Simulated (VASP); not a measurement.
MgAlF5, 7 atoms in the cell. The typed cell holds 7 atoms: a = 3.673 Å, b = 5.198 Å, c = 5.132 Å, α = 88.08°, β = 109.90°, γ = 66.29°. 

- Program: VASP 6.6.1
- Task: single point
- Functional: r2SCAN
- Potentials or basis: VASP PAW PBE potentials, release 64 (Mg_sv, Al, F)
- Cutoff: 920 eV
- k mesh: 6 × 4 × 4, shifted
- Occupations: fermi-dirac, width 0.1 eV
- Spin: no spin polarisation
- Dipole correction: no
- Further INCAR settings: ALGO = Normal; EDIFF = 1e-06; NBANDS = 33

Potentials or basis: VASP PAW PBE potentials, release 64 (Mg_sv, Al, F).

The run is started by

```bash
$ cat potpaw_PBE.64/Mg_sv/POTCAR potpaw_PBE.64/Al/POTCAR potpaw_PBE.64/F/POTCAR > POTCAR
$ cp INCAR.step1 INCAR
$ mpirun -np 1 vasp_std > vasp.out
$ cp INCAR.step2 INCAR
$ mpirun -np 1 vasp_std > vasp.out
```

Hardware: 1 thread of Intel(R) Xeon(R) 6975P-C (Granite Rapids), on a shared host.

Q: Estimate the wall time of this run.

A: It took 7.9 min on 1 thread of Intel(R) Xeon(R) 6975P-C (Granite Rapids), on a shared host, peak memory 0.51 GiB. Counts: k points 48.
